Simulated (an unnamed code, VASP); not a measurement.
## I in VASP and in the unnamed code

```
CELL_PARAMETERS angstrom
4.45744 -2.31151 0.00000
4.45744 2.31151 0.00000
0.00000 0.00000 9.81998
ATOMIC_POSITIONS crystal
I 0.84052 0.15948 0.12195
I 0.15948 0.84052 0.87805
I 0.34052 0.65948 0.37805
I 0.65948 0.34052 0.62195
```

Alike in both runs: functional PBE; k mesh 12 × 12 × 6; occupations gaussian, width 0.05 eV; no spin polarisation.

The unnamed code relaxed the structure, and its values are those at the end. VASP's run is a single point on that final structure, the one shown.

|  | VASP | unnamed code |
| --- | --- | --- |
| version | VASP 6.6.1 | unnamed code |
| potentials or method | VASP PAW PBE potentials, release 64 (I) | scalar-relativistic, plane waves, PAW |
| plane-wave cutoff (eV) | 500 | 420 |
| valence electrons in the cell | 28 | 68 |

|  | VASP | unnamed code | unnamed code less VASP |
| --- | --- | --- | --- |
| gap on the k mesh at the Fermi level (eV) | 1.03 | 1.02 | -0.007 |
| least direct gap on the mesh (eV) | 1.08 | 1.08 | -0.007 |
| pressure (GPa) | 0.0 | 0.0 | +0.03 |
| rms of the force components (eV/Å) | 0.009 | 0.001 | -0.0074 |

With one functional, cell and mesh, what is left measures potentials, basis and numerics. VASP's potentials hold 28 valence electrons a cell and the unnamed code's 68, so a difference there can come from the potentials and not from the codes.

Spin-orbit coupling is off throughout.
